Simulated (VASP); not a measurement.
Zn2O: single point with PBE

The system is Zn2O.

```
CELL_PARAMETERS angstrom
5.72358 0.00000 0.00000
-2.86179 4.95677 0.00000
0.00000 0.00000 2.83214
ATOMIC_POSITIONS crystal
Zn 0.50000 0.00000 0.39522
Zn 0.00000 0.50000 0.39522
Zn 0.50000 0.50000 0.39522
Zn 0.00000 0.00000 0.98082
O 0.33333 0.66667 0.88809
O 0.66667 0.33333 0.88809
```

The cell was generated, and may not be a known phase.

* Program: VASP 6.6.1
* Task: single point
* Functional: PBE
* Potentials or basis: VASP PAW PBE potentials, release 64 (Zn, O)
* Cutoff: 600 eV
* k mesh: 4 × 4 × 4
* Occupations: gaussian, width 0.2 eV
* Spin: no spin polarisation

```yaml
Pressure: 0.5 GPa
Largest_force: 0.015 eV/Å
Band_gap_on_the_k_mesh: zero (bands 30 and 31 overlap by 0.95 eV)
```

Forces on the atoms (eV/Å):
```
Zn   0.000  0.000 -0.008
Zn   0.000  0.000 -0.008
Zn   0.000  0.000 -0.008
Zn   0.000  0.000  0.015
O    0.000  0.000  0.005
O    0.000  0.000  0.005
```

Stress tensor (GPa, compression positive):
```
0.43 0.00 0.00
0.00 0.43 0.00
0.00 0.00 0.51
```

Levels at points of the mesh, in eV from the Fermi level:
```csv
k point,band 27,band 28,band 29,band 30,band 31,band 32,band 33,band 34
"(0.00, 0.00, 0.00)",-5.54,-3.82,-2.20,-0.42,-0.42,0.38,3.28,3.28
"(0.50, 0.00, 0.00)",-3.56,-3.21,-2.68,-2.03,0.26,0.32,3.74,4.65
"(0.00, 0.00, 0.50)",-2.78,-2.78,-1.20,-0.20,1.80,1.80,2.07,2.07
"(0.50, 0.00, 0.50)",-3.70,-2.75,-1.76,0.16,0.49,1.99,2.55,3.87
```

Wall time 68 s on 1 thread of Intel(R) Xeon(R) Processor (Emerald Rapids), on a shared host, peak memory 0.22 GiB.

Caveat: the k points lie up to 0.55 Å⁻¹ apart, too coarse for converged energies and pressures of a metal.
